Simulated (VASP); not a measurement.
Set up this calculation in VASP 6.6.1, as the native input.

* Task: single point
* Functional: LDA
* Potentials or basis: VASP PAW LDA potentials, release 64 (Ta_pv)
* Cutoff: 500 eV
* k mesh: 8 × 8 × 8
* Occupations: gaussian, width 0.1 eV
* Spin: no spin polarisation
* Dipole correction: no
* Further INCAR settings: ALGO = Normal; EDIFF = 1e-06; NBANDS = 12

The structure of Ta lies in POSCAR:

```
Ta
1.0
   -1.6232058263      1.6232058263      1.6232058263
    1.6232058263     -1.6232058263      1.6232058263
    1.6232058263      1.6232058263     -1.6232058263
Ta
1
Direct
    0.0000000000      0.0000000000      0.0000000000
```

The input as run:

INCAR

```
SYSTEM = Ta
ALGO     = Normal         ! electronic algorithm
EDIFF    = 1E-6           ! SCF threshold, eV
ENCUT    = 500            ! plane-wave cutoff, eV
GGA_COMPAT= .False.      
ISIF     = 2              ! what is computed and relaxed
ISMEAR   = 0              ! smearing method
LASPH    = .True.         ! aspherical terms in the spheres
LCHARG   = .False.        ! write CHGCAR
LREAL    = .False.        ! projectors in reciprocal space
LWAVE    = .False.        ! write WAVECAR
NBANDS   = 12             ! bands
NELM     = 120            ! most SCF steps
PREC     = Accurate       ! precision mode
SIGMA    = 0.1            ! smearing width, eV
```

KPOINTS

```
k-points
0
Gamma
  8 8 8
  0 0 0
```

Potentials or basis: VASP PAW LDA potentials, release 64 (Ta_pv).

The run is started by

```sh
$ cat potpaw_LDA.64/Ta_pv/POTCAR > POTCAR
$ mpirun -np 1 vasp_std > vasp.out
```

Results of the run:

* Pressure: 1.1 GPa
* Band gap on the k mesh: zero (an odd number of electrons rules out a gap without spin polarisation)

Caveat: spin-orbit coupling is left out, which moves the levels of the heavy elements.

Run time: 3 s on 1 thread of Intel Xeon 8481C (shared host), peak memory 0.13 GiB.
